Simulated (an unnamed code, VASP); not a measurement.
**One calculation of CuI, two programs**

```
Cu I
1.0
     2.86597    2.86597    0.00000
    -2.86597    2.86597    0.00000
     0.00000    2.86597    2.86597
Cu I
1 1
Direct
  0.75000 0.25000 0.50000
  0.00000 0.00000 0.00000
```

Alike in both runs: task single point; functional PBEsol; k mesh 6 × 6 × 6; non-collinear spin, spin-orbit coupling.

|  | VASP | unnamed code |
| --- | --- | --- |
| version | VASP 6.6.1 | unnamed code |
| potentials or method | VASP PAW PBE potentials, release 64 (Cu, I), cutoff 520 eV | all-electron LAPW |
| occupations | gaussian, width 0.01 eV | fixed |

The unnamed code gave:

- pressure (GPa): 7.1

Estimate VASP's values.

pressure (GPa): 7.3.

VASP's potentials were made for PBE, not for PBEsol. The unnamed code ran all-electron here, and VASP with PAW potentials.

The k mesh is coarse, so the values compare programs but aren't converged.

Run times:

|  | VASP | unnamed code |
| --- | --- | --- |
| wall time | not given | 68 s |
| run on | 1 core | 1 thread |
| processor | Intel Xeon 8259CL | Intel Xeon Platinum 8488C (Sapphire Rapids) |
| launch command | `mpirun -np 1 vasp_ncl > vasp.out` | `dft run input.yaml --threads 1 --pin off --max-ram 3072MiB --backend cpu --events-out ev --progress --plain --runs-dir out` |

Each time is that of a single run on a host shared with other jobs, which can slow it. A time includes anything else that the run computed. The unnamed code was a development build. These times show the scale of the cost.
